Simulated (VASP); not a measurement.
# ZrB2 (P6/mmm) in VASP: a series of runs, part 2 of 2

VASP 6.6.1.

### 3 Relaxation of shape and atoms at fixed volume, PBEsol (9.47 Å³/atom)

This run uses another cell than the first one, of 9.47 Å³/atom.

File INCAR:

```
PREC = Accurate ; ENCUT = 600
EDIFF = 1E-7 ; ISMEAR = 0
SIGMA = 0.1 ; LREAL = False
LASPH = True ; NELM = 80
ALGO = Fast ; ISIF = 4
LWAVE = False ; LCHARG = False
GGA = PS ; IBRION = 2
NSW = 50 ; EDIFFG = -0.01
```

File KPOINTS:

```
Automatic mesh
0
Gamma
  18 18 12
```

File POSCAR:

```
ZrB2
1.0
    3.0922462695      0.0000000000      0.0000000000
   -1.5461231348      2.6779638241      0.0000000000
    0.0000000000      0.0000000000      3.4313761305
Zr B
1 2
Direct
    0.0000000000      0.0000000000      0.0000000000
    0.3333333333      0.6666666667      0.5000000000
    0.6666666667      0.3333333333      0.5000000000
```

Potentials or basis: VASP PAW PBE potentials, release 64 (Zr_sv, B).

Run with:

```console
$ cat potpaw_PBE.64/Zr_sv/POTCAR potpaw_PBE.64/B/POTCAR > POTCAR
$ mpirun -np 1 vasp_std > vasp.out
```

OUTCAR:

```text
PREC = Accurate
   ENCUT = 600
   EDIFF = 1E-7
   ISMEAR = 0
   LREAL = False
   LASPH = True
   NELM = 80
   ISIF = 4
   GGA = PS
   IBRION = 2
   NSW = 50
   EDIFFG = -0.01

 ion  position               nearest neighbor table
   1  0.000  0.000  0.000-   2 2.48   3 2.48   2 2.48   3 2.48   2 2.48   2 2.48   3 2.48   3 2.48
                             3 2.48   3 2.48   2 2.48   2 2.48
   2  0.333  0.667  0.500-   3 1.79   3 1.79   3 1.79   1 2.48   1 2.48   1 2.48   1 2.48   1 2.48
                             1 2.48
   3  0.667  0.333  0.500-   2 1.79   2 1.79   2 1.79   1 2.48   1 2.48   1 2.48   1 2.48   1 2.48
                             1 2.48

[... 634 lines left out ...]
  -------------------------------------------------------------------------------------
  Total        3.1609348      3.1609348      3.1692002     -0.0000000     -0.0000000     -0.0000000
  in kB      178.2292659    178.2292659    178.6953069     -0.0000000     -0.0000000     -0.0000000
  external PRESSURE =     178.3846129 kB  Pullay stress =       0.0000000 kB

 VOLUME and BASIS-vectors are now :
 -----------------------------------------------------------------------------
  energy-cutoff  :      600.00
  volume of cell :       28.41
      direct lattice vectors                 reciprocal lattice vectors
     3.093855786 -0.000000000 -0.000000000     0.323221271  0.186611888 -0.000000000
    -1.546927893  2.679357706 -0.000000000     0.000000000  0.373223776 -0.000000000
     0.000000000  0.000000000  3.427806850     0.000000000  0.000000000  0.291731723

 POSITION                                       TOTAL-FORCE (eV/Angst)
 -----------------------------------------------------------------------------------
      3.09386     -0.00000      3.42781         0.000000      0.000000      0.000000
     -0.00000      1.78624      1.71390        -0.000000      0.000000     -0.000000
      1.54693      0.89312      1.71390         0.000000     -0.000000      0.000000
 -----------------------------------------------------------------------------------
    total drift:                               -0.000000      0.000000      0.000000

  FREE ENERGIE OF THE ION-ELECTRON SYSTEM (eV)
  ---------------------------------------------------
  free  energy   TOTEN  =       -26.3060040027 eV

  energy  without entropy=      -26.3050216802  energy(sigma->0) =      -26.30551284

 reached required accuracy - stopping structural energy minimisation
```

OSZICAR:

```text
N       E                     dE             d eps       ncg     rms          rms(c)
DAV:   1     0.125207289039E+03    0.12521E+03   -0.10858E+04  6734   0.155E+03
DAV:   2    -0.224435037140E+02   -0.14765E+03   -0.14242E+03  7738   0.364E+02
DAV:   3    -0.288095620966E+02   -0.63661E+01   -0.62281E+01 10712   0.658E+01
[... 29 lines left out ...]
RMM:   4    -0.263060030584E+02   -0.88953E-06   -0.14637E-05  8005   0.294E-02    0.216E-03
RMM:   5    -0.263060035720E+02   -0.51363E-06   -0.56674E-06  8241   0.138E-02    0.144E-03
RMM:   6    -0.263060038054E+02   -0.23342E-06   -0.23063E-06  6568   0.688E-03    0.106E-03
RMM:   7    -0.263060039278E+02   -0.12239E-06   -0.13887E-06  5763   0.463E-03    0.354E-04
RMM:   8    -0.263060040027E+02   -0.74848E-07   -0.80262E-07  5074   0.316E-03
   2 F= -.26306004E+02 E0= -.26305513E+02  d E =-.453217E-04
```

CONTCAR:

```text
ZrB2
   1.00000000000000
     3.0938557859738083   -0.0000000000029700   -0.0000000000000000
    -1.5469278930395023    2.6793577062509946   -0.0000000000000000
     0.0000000000000000    0.0000000000000000    3.4278068498320873
  Zr              B
     1     2
Direct
     1.0000000000000000    0.0000000000000000    1.0000000000000000
     0.3333333332999970    0.6666666667000030    0.5000000000000000
     0.6666666667000030    0.3333333332999970    0.5000000000000000

  0.00000000E+00  0.00000000E+00  0.00000000E+00
  0.00000000E+00  0.00000000E+00  0.00000000E+00
  0.00000000E+00  0.00000000E+00  0.00000000E+00
```

Run time: 3.9 min. Hardware: 1 thread of Oxide Virtual Turin-like, shared host; peak memory 0.23 GiB.

What came out:

| Quantity | Value |
| --- | --- |
| Free energy | -26.3060 eV |
| Energy gained by relaxing | 0.0 meV/atom |
| Ionic steps | 2 |
| Pressure after relaxing | 17.8 GPa |
| Band gap on the k mesh | zero (bands 9 and 10 overlap by 1.29 eV) |

Final structure:
```yaml
crystal:
  lattice:
    - [3.09386, 0.00000, 0.00000]
    - [-1.54693, 2.67936, 0.00000]
    - [0.00000, 0.00000, 3.42781]
  atoms:
    - { symbol: Zr, position: [0.00000, 0.00000, 0.00000] }
    - { symbol: B, position: [0.33333, 0.66667, 0.50000] }
    - { symbol: B, position: [0.66667, 0.33333, 0.50000] }
```

Levels at points of the mesh, in eV from the Fermi level:
| k point | band 6 | band 7 | band 8 | band 9 | band 10 | band 11 | band 12 | band 13 |
| --- | --- | --- | --- | --- | --- | --- | --- | --- |
| (0.00, 0.00, 0.00) | -2.87 | -2.87 | -2.83 | -2.26 | 3.72 | 3.72 | 4.62 | 4.65 |
| (0.50, 0.00, 0.00) | -8.50 | -4.19 | -3.17 | -2.99 | 2.39 | 2.49 | 5.39 | 5.54 |
| (0.00, 0.00, 0.50) | -7.21 | -1.04 | -1.04 | 0.24 | 0.24 | 0.79 | 0.79 | 2.08 |
| (0.50, 0.00, 0.50) | -7.05 | -4.96 | -4.45 | -1.82 | 4.19 | 4.45 | 5.84 | 7.06 |

Caveat: the PAW data sets were made with another functional, which shifts forces and pressure a little.

### 4 Relaxation of shape and atoms at fixed volume, PBEsol (9.77 Å³/atom)

This run uses another cell than the first one, of 9.77 Å³/atom.

File INCAR:

```
SYSTEM = ZrB2
PREC = Accurate
ENCUT = 600
EDIFF = 1E-6
ISMEAR = 0
SIGMA = 0.1
LREAL = .FALSE.
LASPH = .TRUE.
NELM = 60
ALGO = Fast
ISIF = 4
LWAVE = .FALSE.
LCHARG = .FALSE.
GGA = PS
IBRION = 2
NSW = 50
EDIFFG = -0.01
```

File KPOINTS:

```
regular mesh
0
G
  18 18 12
  0 0 0
```

File POSCAR:

```
ZrB2
1.0
    3.1230672483      0.0000000000      0.0000000000
   -1.5615336242      2.7046555748      0.0000000000
    0.0000000000      0.0000000000      3.4713442411
Zr B
1 2
Direct
    0.0000000000      0.0000000000      0.0000000000
    0.3333333333      0.6666666667      0.5000000000
    0.6666666667      0.3333333333      0.5000000000
```

Run with:

```console
$ cat potpaw_PBE.64/Zr_sv/POTCAR potpaw_PBE.64/B/POTCAR > POTCAR
$ mpirun -np 1 vasp_std > vasp.out
```

Wall time 2.6 min (1 thread of Oxide Virtual Turin-like, shared host); peak memory 0.23 GiB.

The run converged. Its results:

| Item | Value |
| --- | --- |
| Free energy | -26.3803 eV |
| Energy gained by relaxing | 0.0 meV/atom |
| Ionic steps | 2 |
| Pressure after relaxing | 8.4 GPa |
| Band gap on the k mesh | zero (bands 9 and 10 overlap by 1.27 eV) |

Final structure:
```yaml
crystal:
  lattice:
    - [3.12491, 0.00000, 0.00000]
    - [-1.56245, 2.70625, 0.00000]
    - [0.00000, 0.00000, 3.46726]
  atoms:
    - { symbol: Zr, position: [0.00000, 0.00000, 0.00000] }
    - { symbol: B, position: [0.33333, 0.66667, 0.50000] }
    - { symbol: B, position: [0.66667, 0.33333, 0.50000] }
```

Levels at points of the mesh, in eV from the Fermi level:
```csv
k point,band 5,band 6,band 7,band 8,band 9,band 10,band 11,band 12,band 13
"(0.00, 0.00, 0.00)",-12.95,-2.79,-2.79,-2.76,-2.30,3.57,3.58,4.44,4.46
"(0.50, 0.00, 0.00)",-9.21,-8.51,-4.08,-3.14,-2.89,2.32,2.39,5.19,5.31
"(0.00, 0.00, 0.50)",-10.68,-7.14,-1.02,-1.02,0.24,0.24,0.76,0.76,1.97
"(0.50, 0.00, 0.50)",-10.17,-7.03,-4.84,-4.35,-1.91,4.00,4.28,5.61,6.73
```

Caveat: the PAW data sets were made with another functional, which shifts forces and pressure a little.

### 5 Relaxation of shape and atoms at fixed volume, PBEsol (10.38 Å³/atom)

This run uses another cell than the first one, of 10.38 Å³/atom.

File INCAR:

```
  PREC = Accurate
  ENCUT = 600
  EDIFF = 1E-6
  ISMEAR = 0
  SIGMA = 0.1
  LREAL = False
  LASPH = True
  NELM = 60
  ALGO = Fast
  ISIF = 4
  LWAVE = False
  LCHARG = False
  GGA = PS
  IBRION = 2
  NSW = 50
  EDIFFG = -0.01
```

File KPOINTS:

```
regular mesh
0
Gamma
  18 18 12
```

File POSCAR:

```
ZrB2
1.0
    3.1861765191      0.0000000000      0.0000000000
   -1.5930882595      2.7593098064      0.0000000000
    0.0000000000      0.0000000000      3.5414913068
Zr B
1 2
Direct
    0.0000000000      0.0000000000      0.0000000000
    0.3333333333      0.6666666667      0.5000000000
    0.6666666667      0.3333333333      0.5000000000
```

Run with:

```console
$ cat potpaw_PBE.64/Zr_sv/POTCAR potpaw_PBE.64/B/POTCAR > POTCAR
$ mpirun -np 1 vasp_std > vasp.out
```

Wall time 2.8 min (1 thread of Oxide Virtual Turin-like, shared host); peak memory 0.24 GiB.

The run converged. Its results:

```yaml
Free_energy: -26.3871 eV
Energy_gained_by_relaxing: 0.0 meV/atom
Ionic_steps: 2
Pressure_after_relaxing: -6.7 GPa
Band_gap_on_the_k_mesh: zero (bands 9 and 10 overlap by 1.23 eV)
```

Final structure:
```xyz
3
Lattice="3.1842 0.0000 0.0000 -1.5921 2.7576 0.0000 0.0000 0.0000 3.5459" Properties=species:S:1:pos:R:3 pbc="T T T"
Zr    0.0000    0.0000    3.5459
B     0.0000    1.8384    1.7729
B     1.5921    0.9192    1.7729
```

Levels at points of the mesh, in eV from the Fermi level:
```csv
k point,band 7,band 8,band 9,band 10,band 11,band 12
"(0.00, 0.00, 0.00)",-2.65,-2.63,-2.37,3.29,3.29,4.10
"(0.50, 0.00, 0.00)",-3.90,-3.07,-2.72,2.19,2.21,4.82
"(0.00, 0.00, 0.50)",-0.98,-0.98,0.25,0.25,0.71,0.71
"(0.50, 0.00, 0.50)",-4.61,-4.15,-2.06,3.63,3.97,5.19
```

Caveat: the PAW data sets were made with another functional, which shifts forces and pressure a little.

### 6 The runs side by side

```csv
cell,gap on the mesh (eV),pressure (GPa)
"relaxed from a = 3.060, b = 3.060, c = 3.391 Å, angles 90.0, 90.0, 120.0°, 3 atoms",none,28.8
"relaxed from a = 3.092, b = 3.092, c = 3.431 Å, angles 90.0, 90.0, 120.0°, 3 atoms",none,17.8
"relaxed from a = 3.123, b = 3.123, c = 3.471 Å, angles 90.0, 90.0, 120.0°, 3 atoms",none,8.4
"relaxed from a = 3.186, b = 3.186, c = 3.541 Å, angles 90.0, 90.0, 120.0°, 3 atoms",none,-6.7
```

Alike in all rows: task relaxation of shape and atoms at fixed volume; level PBEsol; potentials or basis VASP PAW PBE potentials, release 64 (Zr_sv, B); no spin polarisation; k mesh 18 × 18 × 12; cutoff (eV) 600; smearing gaussian 0.1 eV.

Caveats: the PAW data sets were made with another functional, which shifts forces and pressure a little.

Absolute energies hang on the potentials; compare differences alone.
